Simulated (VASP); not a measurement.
# Cu in VASP: relaxation of the atoms with PBEsol

Aim: the relaxation of the atoms of Cu with PBEsol.

Everything below comes from runs of VASP 6.6.1. Logs are shortened: lines on timing, memory, paths and dates and some standing lists are left out, and cuts for length are marked.

## (1) The cell of the first run

The cell holds a slab with vacuum, 7 atoms: a = 2.520 Å, b = 2.520 Å, c = 27.344 Å, α = 90.00°, β = 90.00°, γ = 120.00°.

## (2) Relaxation of the atoms, PBEsol

INCAR reads:

```
SYSTEM = Cu
  PREC = Accurate
  ENCUT = 520
  EDIFF = 1E-6
  ISMEAR = 0
  SIGMA = 0.1
  LREAL = .False.
  LASPH = .True.
  NELM = 100
  ALGO = Normal
  ISIF = 2
  LWAVE = .False.
  LCHARG = .False.
  LDIPOL = .True.
  IDIPOL = 3
  DIPOL = 0.5 0.5 0.500
  GGA = PS
  IBRION = 2
  NSW = 80
  EDIFFG = -0.02
```

KPOINTS reads:

```
Automatic mesh
0
Gamma
  15 15 1
  0 0 0
```

POSCAR reads:

```
Cu
1.0
    2.5196845643      0.0000000000      0.0000000000
   -1.2598422821      2.1821108422      0.0000000000
    0.0000000000      0.0000000000     27.3438829904
Cu
7
Direct
    0.6666666667      0.3333333333      0.2742843803
    0.3333333333      0.6666666667      0.3495229202
    0.0000000000      0.0000000000      0.4247614601
    0.6666666667      0.3333333333      0.5000000000
    0.3333333333      0.6666666667      0.5752385399
    0.0000000000      0.0000000000      0.6504770798
    0.6666666667      0.3333333333      0.7257156197
```

Potentials or basis: VASP PAW PBE potentials, release 64 (Cu).

The run is started by

```
$ cat potpaw_PBE.64/Cu/POTCAR > POTCAR
$ mpirun -np 1 vasp_std > vasp.out
```

OUTCAR:

```text
SYSTEM = Cu
   PREC = Accurate
   ENCUT = 520
   EDIFF = 1E-6
   ISMEAR = 0
   LREAL = .False.
   LASPH = .True.
   NELM = 100
   ISIF = 2
   GGA = PS
   IBRION = 2
   NSW = 80
   EDIFFG = -0.02

 ion  position               nearest neighbor table
   1  0.667  0.333  0.274-   2 2.52   2 2.52   2 2.52
   2  0.333  0.667  0.350-   3 2.52   1 2.52   1 2.52   3 2.52   3 2.52   1 2.52
   3  0.000  0.000  0.425-   2 2.52   4 2.52   2 2.52   4 2.52   4 2.52   2 2.52
   4  0.667  0.333  0.500-   3 2.52   5 2.52   5 2.52   3 2.52   3 2.52   5 2.52
   5  0.333  0.667  0.575-   6 2.52   4 2.52   4 2.52   6 2.52   6 2.52   4 2.52
   6  0.000  0.000  0.650-   5 2.52   7 2.52   5 2.52   7 2.52   7 2.52   5 2.52
   7  0.667  0.333  0.726-   6 2.52   6 2.52   6 2.52

  LATTYP: Found a hexagonal cell.
 ALAT       =     2.5196845643
 C/A-ratio  =    10.8521056079

  Lattice vectors:

 A1 = (   2.5196845643,   0.0000000000,   0.0000000000)
 A2 = (  -1.2598422821,   2.1821108422,   0.0000000000)
 A3 = (   0.0000000000,   0.0000000000,  27.3438829904)

Analysis of symmetry for initial positions (statically):
=====================================================================
 Subroutine PRICEL returns:
 Original cell was already a primitive cell.

 Routine SETGRP: Setting up the symmetry group for a
 hexagonal supercell.

 Subroutine GETGRP returns: Found 12 space group operations
 (whereof  6 operations were pure point group operations)
 out of a pool of 24 trial point group operations.

The static configuration has the point symmetry C_3v.
 The point group associated with its full space group is D_3d.

Analysis of symmetry for dynamics (positions and initial velocities):
=====================================================================
 Subroutine PRICEL returns:
 Original cell was already a primitive cell.

 Routine SETGRP: Setting up the symmetry group for a
 hexagonal supercell.

 Subroutine GETGRP returns: Found 12 space group operations
 (whereof  6 operations were pure point group operations)
 out of a pool of 24 trial point group operations.

The dynamic configuration has the point symmetry C_3v.
 The point group associated with its full space group is D_3d.

 Subroutine INISYM returns: Found 12 space group operations
 (whereof  6 operations are pure point group operations),
 and found     1 'primitive' translations

[... 117 lines left out ...]
   EMIN   =  10.00;   EMAX   =-10.00  energy-range for DOS
   EFERMI =   0.00;   METHOD = LEGACY
   ISMEAR =     0;   SIGMA  =   0.10  broadening in eV -4-tet -1-fermi 0-gaus
   EFERMI_NEDOS =   21; number of points for ismear=-14 and -15
   IALGO  =     38    algorithm
   IMIX   =      4    mixing-type and parameters
     AMIX     =   0.40;   BMIX     =  1.00
     AMIX_MAG =   1.60;   BMIX_MAG =  1.00
  volume/ion in A,a.u.               =      21.48       144.94
  Fermi-wavevector in a.u.,A,eV,Ry     =   1.309817  2.475196 23.342441  1.715621
  Thomas-Fermi vector in A             =   2.440390
   LORBIT       =      0    0 simple, 1 ext, 2 COOP (PROOUT), +10 PAW based schemes
   GGA     = PS    functional components
   LHFCALC =     F    Hartree Fock is set to
   AEXX    =    0.0000 exact exchange contribution
   IVDW    =     0    specifies the selected vdW correction
   LEPSILON=     F    determine dielectric tensor
   LRPA    =     F    only Hartree local field effects (RPA)
 conjugate gradient relaxation of ions
 non-spin polarized calculation
 Gauss-broadening in eV      SIGMA  =   0.10
  energy-cutoff  :      520.00
  volume of cell :      150.34
 maximum number of plane-waves:      4097
 NGX is ok and might be reduce to    20

--------------------------------------- Ionic step        1  -------------------------------------------

 number of electron      76.9999999 magnetization

 Free energy of the ion-electron system (eV)
  ---------------------------------------------------
  ext. energy  EPLUGINS =         0.00000000
  ---------------------------------------------------
  free energy    TOTEN  =       -29.08246601 eV

  energy without entropy =      -29.07555319  energy(sigma->0) =      -29.07900960

------------------------ aborting loop because EDIFF is reached ----------------------------------------

  FORCE on cell =-STRESS in cart. coord.  units (eV):
  Direction    XX          YY          ZZ          XY          YZ          ZX
  --------------------------------------------------------------------------------------
  -------------------------------------------------------------------------------------
  Total       -1.3575152     -1.3575152      0.0171797     -0.0000000      0.0000000      0.0000000
  in kB      -14.4667883    -14.4667883      0.1830809     -0.0000000      0.0000000      0.0000000
  external PRESSURE =      -9.5834986 kB  Pullay stress =       0.0000000 kB
[... 151 lines left out ...]
--------------------------------------- Ionic step        5  -------------------------------------------

 number of electron      76.9999995 magnetization

 dipolmoment           0.000000      0.000000      0.000002 electrons x Angstroem

 Free energy of the ion-electron system (eV)
  ---------------------------------------------------
  ext. energy  EPLUGINS =         0.00000000
  ---------------------------------------------------
  free energy    TOTEN  =       -29.08361574 eV

  energy without entropy =      -29.07661191  energy(sigma->0) =      -29.08011383

 E-fermi :   1.9483     XC(G=0):  -7.5932

 val. band max:        1.9323747755   @ k =   0.1333   0.1333   0.0000
 cond. band min:       2.0229709051   @ k =   0.4000   0.1333   0.0000
 fundamental gap:      0.0905961296
 Fermi energy:         1.9483019884

 k-point     1 :       0.0000    0.0000    0.0000
  band No.  band energies     occupation
      1      -7.7141      2.00000
      2      -7.2072      2.00000
      3      -6.4021      2.00000
      4      -5.3980      2.00000
      5      -4.3697      2.00000
      6      -3.6952      2.00000
[... 1165 lines left out ...]
     45       7.8868      0.00000
     46       8.6110      0.00000

 [... further k-points ...]

------------------------ aborting loop because EDIFF is reached ----------------------------------------

 vacuum level on the upper side and lower side of the slab       (xc-potential included)        -0.004        -0.004

  FORCE on cell =-STRESS in cart. coord.  units (eV):
  Direction    XX          YY          ZZ          XY          YZ          ZX
  --------------------------------------------------------------------------------------
  -------------------------------------------------------------------------------------
  Total       -1.2884617     -1.2884617      0.1438434     -0.0000000      0.0000000      0.0000000
  in kB      -13.7308974    -13.7308974      1.5329122     -0.0000000      0.0000000      0.0000000
  external PRESSURE =      -8.6429609 kB  Pullay stress =       0.0000000 kB
[... 22 lines left out ...]
  FREE ENERGIE OF THE ION-ELECTRON SYSTEM (eV)
  ---------------------------------------------------
  free  energy   TOTEN  =       -29.0836157412 eV

  energy  without entropy=      -29.0766119110  energy(sigma->0) =      -29.08011383

 reached required accuracy - stopping structural energy minimisation

 vacuum level on the upper side and lower side of the slab         6.865         6.865
```

OSZICAR:

```text
N       E                     dE             d eps       ncg     rms          rms(c)
DAV:   1     0.710854825018E+03    0.71085E+03   -0.34657E+04  2484   0.250E+03
DAV:   2     0.566253557650E+02   -0.65423E+03   -0.63748E+03  2484   0.473E+02
DAV:   3    -0.330061200581E+02   -0.89631E+02   -0.83528E+02  2574   0.225E+02
[... 48 lines left out ...]
DAV:   2    -0.290836227933E+02   -0.95884E-04   -0.10277E-03  3750   0.321E-01    0.186E-02
DAV:   3    -0.290836210204E+02    0.17730E-05   -0.39200E-05  3060   0.195E-01    0.156E-02
DAV:   4    -0.290836195309E+02    0.14895E-05   -0.14719E-05  2756   0.161E-01    0.135E-02
DAV:   5    -0.290836162190E+02    0.33119E-05   -0.20940E-05  4150   0.751E-02    0.731E-03
DAV:   6    -0.290836157412E+02    0.47787E-06   -0.23893E-06  1646   0.627E-02
   5 F= -.29083616E+02 E0= -.29080114E+02  d E =-.106141E-03
```

Run time: 14 min. Hardware: 1 thread of AMD EPYC (Zen 4), shared host; peak memory 0.32 GiB.

What came out:

* Free energy: -29.0836 eV
* Energy gained by relaxing: 0.2 meV/atom
* Ionic steps: 5
* Largest force after relaxing: 0.014 eV/Å
* Band gap on the k mesh: zero (an odd number of electrons rules out a gap without spin polarisation)

Forces on the atoms (eV/Å):
```
Cu   0.000  0.000 -0.008
Cu   0.000  0.000 -0.002
Cu   0.000  0.000 -0.014
Cu   0.000  0.000  0.000
Cu   0.000  0.000  0.014
Cu   0.000  0.000  0.002
Cu   0.000  0.000  0.008
```

Step by step:
| step | energy change (eV) | largest force (eV/Å) | pressure (GPa) |
| --- | --- | --- | --- |
| 1 | 0.0000 | 0.0747 | -0.96 |
| 2 | -0.0007 | 0.0387 | -0.96 |
| 3 | -0.0010 | 0.0318 | -0.93 |
| 4 | -0.0010 | 0.0329 | -0.88 |
| 5 | -0.0011 | 0.0140 | -0.86 |

Final structure:
```cif
data_structure
_symmetry_space_group_name_H-M 'P 1'
_symmetry_Int_Tables_number 1
_cell_length_a 2.5197
_cell_length_b 2.5197
_cell_length_c 27.3439
_cell_angle_alpha 90.000
_cell_angle_beta 90.000
_cell_angle_gamma 120.000
_cell_volume 150.34
loop_
_atom_site_label
_atom_site_type_symbol
_atom_site_fract_x
_atom_site_fract_y
_atom_site_fract_z
_atom_site_occupancy
Cu1 Cu 0.66667 0.33333 0.27450 1
Cu2 Cu 0.33333 0.66667 0.34921 1
Cu3 Cu 0.00000 0.00000 0.42457 1
Cu4 Cu 0.66667 0.33333 0.50000 1
Cu5 Cu 0.33333 0.66667 0.57543 1
Cu6 Cu 0.00000 0.00000 0.65079 1
Cu7 Cu 0.66667 0.33333 0.72550 1
```

Caveat: the PAW data sets were made with another functional, which shifts forces and pressure a little.

The gap in the log of VASP goes by the Fermi energy; the results here count the filled bands.